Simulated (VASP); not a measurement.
Runs of VASP 6.6.1 on Fe2O3. The structure is that of space group Pn-3m (No. 224), or close to it. The cells are those of the table. 

```csv
cell,gap on the mesh (eV),pressure (GPa)
"a = 4.584 Å, 10 atoms",none,-11.2
"a = 4.496 Å, 10 atoms",none,(a)
"a = 4.465 Å, 10 atoms",none,6.8
"a = 4.435 Å, 10 atoms",none,12.7
"a = 4.555 Å, 10 atoms",none,(b)
```

Alike in all rows: task single point; level PBE; potentials or basis VASP PAW PBE potentials, release 64 (Fe, O); no spin polarisation; k mesh 12 × 12 × 12; cutoff (eV) 520; smearing fermi-dirac 0.0612256 eV.

Question: Estimate the missing entries.

Answer: (a) 1.5; (b) -7.4.

Caveats: the run has no spin polarisation; semilocal functionals often make such compounds metallic where correlation or magnetic order opens a gap, which also shifts bond lengths.

A gap of «none» marks levels without a gap at the run's occupations.

Time and hardware: 5 timed runs behind this (PBE single point; inputs of 10 atoms) took 2.7 to 18 min of wall time each (median 3.2 min), on one MPI rank of various AMD EPYC and Intel Xeon processors. Launch command: `mpirun -np 1 vasp_std > vasp.out`. The hosts were shared with other jobs.
